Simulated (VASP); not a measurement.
A run of VASP 6.6.1 is set up as follows.

Contents of INCAR:

```
SYSTEM = In2SbAs
PREC = Accurate
ENCUT = 520
EDIFF = 1E-6
ISMEAR = -1
SIGMA = 0.039
LREAL = Auto
LASPH = .TRUE.
NELM = 100
ALGO = Normal
ISIF = 2
LWAVE = .FALSE.
LCHARG = .FALSE.
GGA = PS
NBANDS = 86
```

Contents of KPOINTS:

```
Automatic mesh
0
G
  2 2 2
  0 0 0
```

The input POSCAR:

```
In2SbAs
1.0
    8.9730790000      0.0000000000      0.0000000000
    0.0000000000      8.9730790000      0.0000000000
    0.0000000000      0.0000000000      6.3389450000
As In Sb
4 8 4
Direct
    0.0007174795      0.0018325928     -0.0014065432
    0.0013415685      0.5026035099     -0.0021445209
    0.4981889717      0.0022452717     -0.0030296840
    0.4994823962      0.5000966781      0.0008656015
   -0.0010338703      0.2506868601      0.7675674738
    0.2475431232     -0.0007325245      0.2321304255
    0.0001102186      0.7508405977      0.7651183280
    0.2493945501      0.4964509952      0.2316923400
    0.5033284562      0.2495862346      0.7671465835
    0.7509927194     -0.0009746933      0.2325246551
    0.5010125287      0.7509164914      0.7706223985
    0.7483403411      0.4981798333      0.2316323931
    0.2514110262      0.2487252146      0.5006992488
    0.2505736325      0.7520547852      0.5020496313
    0.7496771175      0.2492936928      0.5008235598
    0.7480587210      0.7512666499      0.5020909631
```

Potentials or basis: VASP PAW PBE potentials, release 64 (As, In_d, Sb).

Command:

```sh
$ cat potpaw_PBE.64/As/POTCAR potpaw_PBE.64/In_d/POTCAR potpaw_PBE.64/Sb/POTCAR > POTCAR
$ mpirun -np 1 vasp_std > vasp.out
```

**Question.** What does it give for the largest force?

**Answer.** 0.283 eV/Å.

**Question.** Estimate the band gap on the k mesh.

**Answer.** 0.02 eV.

Stress tensor (GPa, compression positive):
```
-0.31  0.00 -0.02
 0.00 -0.40 -0.27
-0.02 -0.27 -0.87
```

Caveat: the k points lie up to 0.50 Å⁻¹ apart; the atoms stand as in a frame of molecular dynamics; semilocal functionals underestimate gaps, and a narrow one can read as zero; the PAW data sets were made with another functional, which shifts forces and pressure a little; spin-orbit coupling is left out, which moves the levels of the heavy elements. A k mesh can miss the band edges.

Cost: the PBEsol single point behind this (16 atoms in its input) took 7.2 min on one MPI rank of Intel Xeon Platinum 8559C (Emerald Rapids). The host was shared with other jobs.
